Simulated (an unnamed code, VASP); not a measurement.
# SnSe: VASP beside the unnamed code

INCAR

```
ALGO = Normal ; EDIFF = 1E-6
ENCUT = 520 ; GGA = PE
ISIF = 2 ; ISMEAR = -1
IVDW = 12 ; LASPH = T
LCHARG = T ; LELF = T
LREAL = F ; LVHAR = T
LWAVE = F ; NBANDS = 50
NELM = 60 ; PREC = Accurate
SIGMA = 0.05
```

File KPOINTS:

```
k-points
0
Gamma
  3 6 6
```

File POSCAR:

```
SnSe
1.0
   11.2656567555      0.0000000000      0.0000000000
    0.0000000000      4.1333714366      0.0000000000
    0.0000000000      0.0000000000      4.3997223406
Sn Se
4 4
Direct
    0.8770000000      0.7500000000      0.9090000000
    0.6230000000      0.2500000000      0.4090000000
    0.3770000000      0.7500000000      0.5910000000
    0.1230000000      0.2500000000      0.0910000000
    0.6430000000      0.7500000000      0.9840000000
    0.8570000000      0.2500000000      0.4840000000
    0.1430000000      0.7500000000      0.5160000000
    0.3570000000      0.2500000000      0.0160000000
```

Contents of input.yaml:

```yaml
crystal:
  lattice:
    - [11.2656567555, 0.0, 0.0]
    - [0.0, 4.1333714366, 0.0]
    - [0.0, 0.0, 4.3997223406]
  atoms:
    - { symbol: Sn, position: [0.877, 0.75, 0.909] }
    - { symbol: Sn, position: [0.623, 0.25, 0.409] }
    - { symbol: Sn, position: [0.377, 0.75, 0.591] }
    - { symbol: Sn, position: [0.123, 0.25, 0.091] }
    - { symbol: Se, position: [0.643, 0.75, 0.984] }
    - { symbol: Se, position: [0.857, 0.25, 0.484] }
    - { symbol: Se, position: [0.143, 0.75, 0.516] }
    - { symbol: Se, position: [0.357, 0.25, 0.016] }
hamiltonian:
  xc: pbe
  pseudopotentials: { kind: paw }
  dispersion: d3bj
kpoints:
  mp_grid: { grid: [3, 6, 6] }
scf:
  occupations: { method: fermi_dirac, width: 0.05 }
output:
  forces: true
  stress: true
  eigenvalues: true
  write_density: true
  write_potential: true
  elf: true
  volumetric_format: npy
```

Alike in both runs: task single point; functional PBE; dispersion D3(BJ); k mesh 3 × 6 × 6; occupations fermi-dirac, width 0.05 eV; no spin polarisation.

```csv
,VASP,unnamed code
version,VASP 6.6.1,unnamed code
potentials or method,"VASP PAW PBE potentials, release 64 (Sn_d, Se)",unnamed-code PAW
plane-wave cutoff (eV),520,420
valence electrons in the cell,80,120
```

VASP gave:

| Quantity | Value |
| --- | --- |
| gap on the k mesh at the Fermi level (eV) | 0.53 |
| least direct gap on the mesh (eV) | 0.70 |
| pressure (GPa) | 2.6 |
| traceless stress, the component that is largest in VASP (GPa) | 2.21 |
| rms of the force components (eV/Å) | 0.303 |

Question: What did the unnamed code give for the same quantities?

Answer: gap on the k mesh at the Fermi level (eV): 0.53; least direct gap on the mesh (eV): 0.71; pressure (GPa): 2.6; traceless stress, the component that is largest in VASP (GPa): 2.18; rms of the force components (eV/Å): 0.294.

Atom by atom the forces differ by 0.010 eV/Å (rms over components). VASP's potentials hold 80 valence electrons a cell and the unnamed code's 120, so a difference there can come from the potentials and not from the codes.

Noted on the unnamed code's run: odd divisions of the mesh miss points on the zone boundary, where band edges often lie, so the gap on the mesh can be too wide.

Time and hardware:

- unnamed code: 26 s of wall time on 2 threads of an Arm Neoverse V1, started by `dft run input.yaml --threads 2 --pin off --max-ram 5120MiB --backend cpu --events-out ev --progress --plain --runs-dir out`.

Each run was timed once on a host shared with other jobs, which can slow it. A run may also have computed things that aren't shown. The unnamed code was a development build.
